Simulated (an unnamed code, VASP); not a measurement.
**Two plane-wave programs on ReOs3C**

```
CELL_PARAMETERS angstrom
3.98999 0.00000 0.00000
0.00000 2.89311 2.91441
0.00000 -2.89311 2.91441
ATOMIC_POSITIONS crystal
Re 0.50000 0.99491 0.99491
Os 0.00000 0.00333 0.54993
Os 0.50000 0.43543 0.43543
Os 0.00000 0.54993 0.00333
C 0.00000 0.51541 0.51541
```

Change from the starting cell: the structure that the rattled cubic perovskite type (Pm-3m, No. 221) fell into.

Alike in both runs: functional PBE; k mesh 10 × 10 × 10; occupations gaussian, width 0.1 eV; no spin polarisation.

The unnamed code relaxed the structure, and its values are those at the end. VASP's run is a single point on that final structure, the one shown.

|  | VASP | unnamed code |
| --- | --- | --- |
| version | VASP 6.6.1 | unnamed code |
| potentials or method | VASP PAW PBE potentials, release 64 (Re_sv_GW, Os_sv_GW, C) | scalar-relativistic, plane waves, PAW |
| plane-wave cutoff (eV) | 700 | 420 |
| valence electrons in the cell | 67 | 67 |

The unnamed code gave:

- gap on the k mesh at the Fermi level (eV): none
- pressure (GPa): 0.0

Task: Which values does VASP return?

Result: gap on the k mesh at the Fermi level (eV): none; pressure (GPa): 0.1.

A gap of «none» marks a metal or a gap that the smearing closes. The functional is the same, so the differences come from potentials, cutoffs and numerics.

Spin-orbit coupling is off throughout.

Run times:

|  | unnamed code | VASP |
| --- | --- | --- |
| wall time | 91 s | not given |
| run on | 1 thread | 1 core |
| processor | AMD EPYC 9R45 (Zen 5) | Intel Xeon Platinum 8488C (Sapphire Rapids) |
| launch command | `dft run input.yaml --threads 1 --pin off --max-ram 2560MiB --backend cpu --events-out ev --progress --plain --runs-dir out` | `mpirun -np 1 vasp_std > vasp.out` |

Each time is that of a single run on a host shared with other jobs, which can slow it. The unnamed code's time covers its whole relaxation, of 7 steps. The unnamed code was a development build. These times show the scale of the cost.
